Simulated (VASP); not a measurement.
Set up this calculation in VASP 6.6.1, as the native input.

```yaml
Task: electric field gradients
Functional: PBE
Potentials_or_basis: VASP PAW PBE potentials, release 64 (I)
Cutoff: 520 eV
k_mesh: 14 × 14 × 14
Occupations: fermi-dirac, width 0.03 eV
Spin: no spin polarisation
Dipole_correction: no
Further_INCAR_settings: ALGO = Normal; EDIFF = 1e-08; NBANDS = 10
```

The structure of I lies in POSCAR:

```
I
1.0
   -2.0979798823      2.0979798823      2.0979798823
    2.0979798823     -2.0979798823      2.0979798823
    2.0979798823      2.0979798823     -2.0979798823
I
1
Direct
    0.0000000000      0.0000000000      0.0000000000
```

These files were run (other wordings do the same):

INCAR

```
PREC = Accurate
ENCUT = 520
EDIFF = 1E-8
ISMEAR = -1
SIGMA = 0.03
LREAL = False
LASPH = True
NELM = 60
ALGO = Normal
ISIF = 2
LWAVE = False
LCHARG = False
GGA = PE
LEFG = True
NBANDS = 10
```

KPOINTS

```
Automatic mesh
0
Gamma
  14 14 14
```

Potentials or basis: VASP PAW PBE potentials, release 64 (I).

Command:

```sh
$ cat potpaw_PBE.64/I/POTCAR > POTCAR
$ mpirun -np 1 vasp_std > vasp.out
```

Results of the run:

The pressure is -0.6 GPa and the band gap on the k mesh is zero (an odd number of electrons rules out a gap without spin polarisation). The largest electric field gradient by atom is under 0.05 V/Å² on every atom.

Caveat: spin-orbit coupling is left out, which moves the levels of the heavy elements; an odd number of electrons without spin polarisation forces a metal; a magnetic or distorted state may lie lower.

Wall time 29 s on 1 thread of Intel Xeon 8481C, with other jobs on the host, peak memory 0.18 GiB.
